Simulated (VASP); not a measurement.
Wanted: the native input for a VASP 6.6.1 run.

```yaml
Task: single point
Functional: LDA
Potentials_or_basis: VASP PAW LDA potentials, release 64 (Fe, B)
Cutoff: 520 eV
k_mesh: 4 × 4 × 6
Occupations: gaussian, width 0.1 eV
Spin: no spin polarisation
Dipole_correction: no
Further_INCAR_settings: ALGO = Normal; EDIFF = 1e-06; NBANDS = 31
```

The structure of FeB4 lies in POSCAR:

```
FeB4
1.0
    4.4288852116      0.0000000000      0.0000000000
    0.0000000000      5.2275999994      0.0000000000
    0.0000000000      0.0000000000      2.9632279173
Fe B
2 8
Direct
    0.0000000000      0.0000000000      0.0000000000
    0.5000000000      0.5000000000      0.5000000000
    0.2495647461      0.3122390747      0.0000000000
    0.7504352539      0.6877609253      0.0000000000
    0.7495647461      0.1877609253      0.5000000000
    0.2504352539      0.8122390747      0.5000000000
    0.3371169207      0.1261542228      0.5000000000
    0.6628830793      0.8738457772      0.5000000000
    0.8371169207      0.3738457772      0.0000000000
    0.1628830793      0.6261542228      0.0000000000
```

The input as run:

INCAR

```
SYSTEM = FeB4
ALGO = Normal ; EDIFF = 1E-6
ENCUT = 520 ; GGA = CA
ISIF = 2 ; ISMEAR = 0
LASPH = .TRUE. ; LCHARG = .FALSE.
LREAL = .FALSE. ; LWAVE = .FALSE.
NBANDS = 31 ; NELM = 100
PREC = Accurate ; SIGMA = 0.1
```

KPOINTS

```
k-points
0
G
  4 4 6
  0 0 0
```

Potentials or basis: VASP PAW LDA potentials, release 64 (Fe, B).

Run with:

```sh
$ cat potpaw_LDA.64/Fe/POTCAR potpaw_LDA.64/B/POTCAR > POTCAR
$ mpirun -np 1 vasp_std > vasp.out
```

Results of the run:

| Property | Result |
| --- | --- |
| Pressure | 1.0 GPa |
| Largest force | 0.060 eV/Å |
| Band gap on the k mesh | zero (bands 20 and 21 overlap by 0.81 eV) |

Caveat: the run has no spin polarisation.

Run time: 41 s on 1 thread of Intel(R) Xeon(R) 6975P-C (Granite Rapids), on a shared host, peak memory 0.19 GiB.
